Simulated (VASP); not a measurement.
A run of VASP 6.6.1:

File INCAR:

```
SYSTEM = Mn
ALGO = Normal
EDIFF = 1E-6
ENCUT = 500
GGA = PE
GGA_COMPAT = .FALSE.
ISIF = 2
ISMEAR = -1
LASPH = .TRUE.
LCHARG = .FALSE.
LREAL = .FALSE.
LWAVE = .FALSE.
NBANDS = 12
NELM = 120
PREC = Accurate
SIGMA = 0.1
```

The input KPOINTS:

```
k-points
0
G
  22 22 22
  0 0 0
```

The input POSCAR:

```
Mn
1.0
    2.3439994414      0.0000000000      0.0000000000
    0.0000000000      2.3439994414      0.0000000000
    0.0000000000      0.0000000000      2.3439994414
Mn
1
Direct
    0.0000000000      0.0000000000      0.0000000000
```

Potentials or basis: VASP PAW PBE potentials, release 64 (Mn_pv).

Launch:

```bash
$ cat potpaw_PBE.64/Mn_pv/POTCAR > POTCAR
$ mpirun -np 1 vasp_std > vasp.out
```

Hardware: 1 thread of Intel Xeon 8481C (shared host).

Q: Estimate the wall time of this run.

A: It took 28 s on 1 thread of Intel Xeon 8481C, on a shared host, peak memory 0.16 GiB. Counts: scf iterations 11, k points 364.
